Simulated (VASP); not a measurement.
# Al2Si (P4/mmm) in VASP: notebook

Runs on Al2Si. Level: PBE. Tasks: single point, relaxation of cell and atoms.

All numbers are computed with VASP 6.6.1; they aren't measurements. Logs are shortened: lines on timing, memory, paths and dates and some standing lists are left out, and cuts for length are marked.

## (1) The cell of the first run

The structure is tetragonal, space group P4/mmm (No. 123). The conventional cell has a = 2.734 Å, b = 2.734 Å, c = 5.667 Å, α = 90.00°, β = 90.00°, γ = 90.00°. Within 3.3 Å of Al (site symmetry 4mm) lie 6 Al at 2.44 to 3.22 Å and 4 Si at 2.52 Å. Si (site symmetry 4/mmm) has 8 Al at 2.52 Å and 4 Si at 2.73 Å within 3.3 Å.

The cell was generated, and may not be a known phase.

## (2) Single point, PBE

Contents of INCAR:

```
SYSTEM = Al2Si
PREC     = Accurate       ! precision mode
ENCUT    = 500            ! plane-wave cutoff, eV
EDIFF    = 1E-6           ! SCF threshold, eV
ISMEAR   = 0              ! smearing method
SIGMA    = 0.1            ! smearing width, eV
LREAL    = .FALSE.        ! projectors in reciprocal space
LASPH    = .TRUE.         ! aspherical terms in the spheres
NELM     = 120            ! most SCF steps
ALGO     = Normal         ! electronic algorithm
ISIF     = 2              ! what is computed and relaxed
LWAVE    = .FALSE.        ! write WAVECAR
LCHARG   = .TRUE.         ! write CHGCAR
GGA      = PE             ! functional
LELF     = .TRUE.         ! ELF
LVHAR    = .TRUE.       
NBANDS   = 12             ! bands
GGA_COMPAT= .FALSE.
```

Contents of KPOINTS:

```
regular mesh
0
G
  6 6 4
  0 0 0
```

Contents of POSCAR:

```
Al2Si
1.0
    2.7335548900      0.0000000000      0.0000000000
    0.0000000000      2.7335548900      0.0000000000
    0.0000000000      0.0000000000      5.6667670900
Al Si
2 1
Direct
    0.5000000000      0.5000000000      0.2843227100
    0.5000000000      0.5000000000      0.7156772900
    0.0000000000      0.0000000000      0.0000000000
```

Potentials or basis: VASP PAW PBE potentials, release 64 (Al, Si).

The run is started by

```console
$ cat potpaw_PBE.64/Al/POTCAR potpaw_PBE.64/Si/POTCAR > POTCAR
$ mpirun -np 1 vasp_std > vasp.out
```

OUTCAR:

```text
SYSTEM = Al2Si
   PREC = Accurate
   ENCUT = 500
   EDIFF = 1E-6
   ISMEAR = 0
   LREAL = .FALSE.
   LASPH = .TRUE.
   NELM = 120
   ISIF = 2
   GGA = PE

 ion  position               nearest neighbor table
   1  0.500  0.500  0.284-   2 2.44   3 2.52   3 2.52   3 2.52   3 2.52   2 3.22
   2  0.500  0.500  0.716-   1 2.44   3 2.52   3 2.52   3 2.52   3 2.52   1 3.22
   3  0.000  0.000  0.000-   1 2.52   2 2.52   1 2.52   2 2.52   1 2.52   2 2.52   1 2.52   2 2.52

  LATTYP: Found a simple tetragonal cell.
 ALAT       =     2.7335548900
 C/A-ratio  =     2.0730394369

  Lattice vectors:

 A1 = (   2.7335548900,   0.0000000000,   0.0000000000)
 A2 = (   0.0000000000,   2.7335548900,   0.0000000000)
 A3 = (   0.0000000000,   0.0000000000,   5.6667670900)

Analysis of symmetry for initial positions (statically):
=====================================================================
 Subroutine PRICEL returns:
 Original cell was already a primitive cell.

 Routine SETGRP: Setting up the symmetry group for a
 simple tetragonal supercell.

 Subroutine GETGRP returns: Found 16 space group operations
 (whereof 16 operations were pure point group operations)
 out of a pool of 16 trial point group operations.

The static configuration has the point symmetry D_4h.

Analysis of symmetry for dynamics (positions and initial velocities):
=====================================================================
 Subroutine PRICEL returns:
 Original cell was already a primitive cell.

 Routine SETGRP: Setting up the symmetry group for a
 simple tetragonal supercell.

 Subroutine GETGRP returns: Found 16 space group operations
 (whereof 16 operations were pure point group operations)
 out of a pool of 16 trial point group operations.

The dynamic configuration has the point symmetry D_4h.

 Subroutine INISYM returns: Found 16 space group operations
 (whereof 16 operations are pure point group operations),
 and found     1 'primitive' translations

----------------------------------------------------------------------------------------

                                     Primitive cell

  volume of cell :      42.3439

  direct lattice vectors                    reciprocal lattice vectors
     2.733554890  0.000000000  0.000000000     0.365824006  0.000000000  0.000000000
     0.000000000  2.733554890  0.000000000     0.000000000  0.365824006  0.000000000
     0.000000000  0.000000000  5.666767090     0.000000000  0.000000000  0.176467461

  length of vectors
     2.733554890  2.733554890  5.666767090     0.365824006  0.365824006  0.176467461

  position of ions in fractional coordinates (direct lattice)
     0.500000000  0.500000000  0.284322710
     0.500000000  0.500000000  0.715677290
     0.000000000  0.000000000  0.000000000

  ion indices of the primitive-cell ions
   primitive index   ion index
                 1           1
                 2           2
                 3           3

----------------------------------------------------------------------------------------

 KPOINTS: regular mesh

Automatic generation of k-mesh.
 Grid dimensions read from file:
 generate k-points for:    6    6    4

 Generating k-lattice:

  Cartesian coordinates                     Fractional coordinates (reciprocal lattice)
     0.060970668  0.000000000  0.000000000     0.166666667  0.000000000  0.000000000
     0.000000000  0.060970668  0.000000000     0.000000000  0.166666667  0.000000000
     0.000000000  0.000000000  0.044116865     0.000000000  0.000000000  0.250000000

  Length of vectors
     0.060970668  0.060970668  0.044116865

  Shift w.r.t. Gamma in fractional coordinates (k-lattice)
     0.000000000  0.000000000  0.000000000

 Subroutine IBZKPT returns following result:
 ===========================================

 Found     30 irreducible k-points:

 Following reciprocal coordinates:
            Coordinates               Weight
  0.000000  0.000000  0.000000      1.000000
  0.166667  0.000000  0.000000      4.000000
  0.333333  0.000000  0.000000      4.000000
  0.500000  0.000000  0.000000      2.000000
  0.166667  0.166667  0.000000      4.000000
  0.333333  0.166667  0.000000      8.000000
[... 16 lines left out ...]
  0.333333  0.000000  0.500000      4.000000
  0.500000  0.000000  0.500000      2.000000
 [... further k-points ...]
   k-points           NKPTS =     30   k-points in BZ     NKDIM =     30   number of bands    NBANDS=     12
   number of dos      NEDOS =    301   number of ions     NIONS =      3
   total plane-waves  NPLWV =  16800
   dimension x,y,z NGX =    20 NGY =   20 NGZ =   42
   dimension x,y,z NGXF=    40 NGYF=   40 NGZF=   84
   ions per type =               2   1
   NGX,Y,Z   is equivalent  to a cutoff of  12.16, 12.16, 12.32 a.u.
   NGXF,Y,Z  is equivalent  to a cutoff of  24.33, 24.33, 24.64 a.u.
 SYSTEM =  Al2Si
   PREC   = accura    normal or accurate (medium, high low for compatibility)
   ISTART =      0    job   : 0-new  1-cont  2-samecut
   ICHARG =      2    charge: 1-file 2-atom 10-const
   ISPIN  =      1    spin polarized calculation?
   LNONCOLLINEAR =      F non collinear calculations
   LSORBIT =      F    spin-orbit coupling
   LASPH  =      T    aspherical Exc in radial PAW
   ENCUT  =  500.0 eV  36.75 Ry    6.06 a.u.   4.98  4.98 10.33*2*pi/ulx,y,z
   NELM   =    120;   NELMIN=  2; NELMDL= -5     # of ELM steps
   EDIFF  = 0.1E-05   stopping-criterion for ELM
   LREAL  =      F    real-space projection
   EDIFFG = 0.1E-04   stopping-criterion for IOM
   NSW    =      0    number of steps for IOM
   IBRION =     -1    ionic relax: 0-MD 1-quasi-New 2-CG
   NFREE  =      0    steps in history (QN), initial steepest desc. (CG)
   ISIF   =      2    stress and relaxation
   ISYM   =      2    0-nonsym 1-usesym 2-fastsym
   POTIM  = 0.5000    time-step for ionic-motion
   TEBEG  =    0.0;   TEEND  =   0.0 temperature during run
   PSTRESS=    0.0 pullay stress
   NELECT =      10.0000    total number of electrons
   NUPDOWN=      -1.0000    fix difference up-down
   EMIN   =  10.00;   EMAX   =-10.00  energy-range for DOS
   EFERMI =   0.00;   METHOD = LEGACY
   ISMEAR =     0;   SIGMA  =   0.10  broadening in eV -4-tet -1-fermi 0-gaus
   EFERMI_NEDOS =   21; number of points for ismear=-14 and -15
   IALGO  =     38    algorithm
   IMIX   =      4    mixing-type and parameters
     AMIX     =   0.40;   BMIX     =  1.00
     AMIX_MAG =   1.60;   BMIX_MAG =  1.00
  volume/ion in A,a.u.               =      14.11        95.25
  Fermi-wavevector in a.u.,A,eV,Ry     =   1.011916  1.912244 13.932015  1.023974
  Thomas-Fermi vector in A             =   2.144994
   LORBIT       =      0    0 simple, 1 ext, 2 COOP (PROOUT), +10 PAW based schemes
   GGA     = PE    functional components
   LHFCALC =     F    Hartree Fock is set to
   AEXX    =    0.0000 exact exchange contribution
   IVDW    =     0    specifies the selected vdW correction
   LEPSILON=     F    determine dielectric tensor
   LRPA    =     F    only Hartree local field effects (RPA)
 non-spin polarized calculation
 Gauss-broadening in eV      SIGMA  =   0.10
  energy-cutoff  :      500.00
  volume of cell :       42.34
 maximum number of plane-waves:      1096
 NGX is ok and might be reduce to    20

 number of electron      10.0000000 magnetization

 Free energy of the ion-electron system (eV)
  ---------------------------------------------------
  ext. energy  EPLUGINS =         0.00000000
  ---------------------------------------------------
  free energy    TOTEN  =       -11.35352507 eV

  energy without entropy =      -11.34407163  energy(sigma->0) =      -11.34879835

 E-fermi :   9.7347     XC(G=0): -10.8489

 val. band max:        9.7072244423   @ k =   0.5000   0.3333   0.2500
 cond. band min:       9.7360815532   @ k =   0.5000   0.5000   0.0000
 fundamental gap:      0.0288571110
 Fermi energy:         9.7347291421

 k-point     1 :       0.0000    0.0000    0.0000
  band No.  band energies     occupation
      1      -4.1941      2.00000
      2       1.1218      2.00000
      3       2.3535      2.00000
      4      13.3374      0.00000
      5      13.3374      0.00000
      6      13.8726      0.00000
      7      13.8849      0.00000
      8      14.2087      0.00000
      9      18.5840      0.00000
     10      18.6183      0.00000
     11      18.6183      0.00000
     12      19.0938      0.00000

 k-point     2 :       0.1667    0.0000    0.0000
  band No.  band energies     occupation
      1      -3.6567      2.00000
      2       1.6454      2.00000
      3       2.8743      2.00000
      4       8.6913      2.00000
      5      13.7919      0.00000
      6      13.8789      0.00000
      7      14.1162      0.00000
      8      14.7233      0.00000
      9      15.4081      0.00000
     10      17.3368      0.00000
     11      19.0655      0.00000
     12      20.6008      0.00000

 k-point     3 :       0.3333    0.0000    0.0000
  band No.  band energies     occupation
      1      -2.0604      2.00000
      2       3.1830      2.00000
      3       4.1726      2.00000
      4       4.4737      2.00000
      5       9.5583      1.98739
      6      10.7324      0.00000
      7      15.1304      0.00000
      8      16.1075      0.00000
      9      16.1222      0.00000
     10      19.0240      0.00000
     11      20.3765      0.00000
     12      20.9481      0.00000
[... 286 lines left out ...]
 k-point    23 :       0.3333    0.0000    0.5000
  band No.  band energies     occupation
      1      -1.8499      2.00000
      2       1.5284      2.00000
      3       4.4279      2.00000
      4       7.1489      2.00000
      5       9.1172      2.00000
      6       9.9902      0.00030
      7      14.4786      0.00000
      8      15.2235      0.00000
      9      15.9770      0.00000
     10      18.3322      0.00000
     11      19.2688      0.00000
     12      21.1413      0.00000

 k-point    24 :       0.5000    0.0000    0.5000
  band No.  band energies     occupation
      1       0.3899      2.00000
      2       1.2219      2.00000
      3       3.9997      2.00000
      4       4.2400      2.00000
      5      10.7076      0.00000
      6      11.3701      0.00000
      7      12.2861      0.00000
      8      12.8415      0.00000
      9      16.7893      0.00000
     10      18.6602      0.00000
     11      20.3614      0.00000
     12      21.1880      0.00000

 [... further k-points ...]

------------------------ aborting loop because EDIFF is reached ----------------------------------------

  FORCE on cell =-STRESS in cart. coord.  units (eV):
  Direction    XX          YY          ZZ          XY          YZ          ZX
  --------------------------------------------------------------------------------------
  -------------------------------------------------------------------------------------
  Total        5.6689504      5.6689504      6.9521358      0.0000000     -0.0000000     -0.0000000
  in kB      214.4975203    214.4975203    263.0497340      0.0000000     -0.0000000     -0.0000000
  external PRESSURE =     230.6815915 kB  Pullay stress =       0.0000000 kB

 VOLUME and BASIS-vectors are now :
 -----------------------------------------------------------------------------
  energy-cutoff  :      500.00
  volume of cell :       42.34
      direct lattice vectors                 reciprocal lattice vectors
     2.733554890  0.000000000  0.000000000     0.365824006  0.000000000  0.000000000
     0.000000000  2.733554890  0.000000000     0.000000000  0.365824006  0.000000000
     0.000000000  0.000000000  5.666767090     0.000000000  0.000000000  0.176467461

 POSITION                                       TOTAL-FORCE (eV/Angst)
 -----------------------------------------------------------------------------------
      1.36678      1.36678      1.61119        -0.000000      0.000000      0.707515
      1.36678      1.36678      4.05558         0.000000     -0.000000     -0.707515
      0.00000      0.00000      0.00000        -0.000000      0.000000      0.000000
 -----------------------------------------------------------------------------------
    total drift:                               -0.000000      0.000000     -0.000000

  FREE ENERGIE OF THE ION-ELECTRON SYSTEM (eV)
  ---------------------------------------------------
  free  energy   TOTEN  =       -11.3535250733 eV

  energy  without entropy=      -11.3440716283  energy(sigma->0) =      -11.34879835
```

Wall time 10 s (1 thread of Intel Xeon 8259CL, shared host); peak memory 0.14 GiB.

Results:

| Item | Value |
| --- | --- |
| Free energy | -11.3535 eV |
| Pressure | 23.1 GPa |
| Largest force | 0.708 eV/Å |
| Band gap on the k mesh | zero (bands 5 and 6 overlap by 5.95 eV) |

Forces in eV/Å, atoms in the order of the input:
```
Al   0.000  0.000  0.708
Al   0.000  0.000 -0.708
Si   0.000  0.000  0.000
```

Levels at points of the mesh, in eV from the Fermi level:
| k point | band 1 | band 2 | band 3 | band 4 | band 5 | band 6 | band 7 | band 8 | band 9 | band 10 |
| --- | --- | --- | --- | --- | --- | --- | --- | --- | --- | --- |
| (0.00, 0.00, 0.00) | -13.93 | -8.61 | -7.38 | 3.60 | 3.60 | 4.14 | 4.15 | 4.47 | 8.85 | 8.88 |
| (0.50, 0.00, 0.00) | -9.50 | -8.78 | -4.66 | -3.37 | -3.02 | -1.89 | 6.97 | 8.34 | 8.44 | 8.79 |
| (0.50, 0.50, 0.00) | -5.13 | -5.13 | -4.50 | -2.79 | -0.34 | 0.00 | 0.00 | 0.86 | 1.47 | 1.47 |
| (0.00, 0.00, 0.50) | -13.71 | -10.34 | -3.45 | -1.91 | 3.69 | 3.69 | 4.41 | 7.32 | 7.74 | 7.74 |
| (0.50, 0.00, 0.50) | -9.34 | -8.51 | -5.74 | -5.49 | 0.97 | 1.64 | 2.55 | 3.11 | 7.05 | 8.93 |
| (0.50, 0.50, 0.50) | -4.97 | -4.97 | -4.36 | -2.45 | -1.45 | -1.45 | -1.00 | -0.28 | 5.69 | 5.69 |

Caveat: the k points lie up to 0.38 Å⁻¹ apart, too coarse for converged energies and pressures of a metal.

(Part 1 of 3 ends here.)

The gap in the log of VASP goes by the Fermi energy; the results here count the filled bands.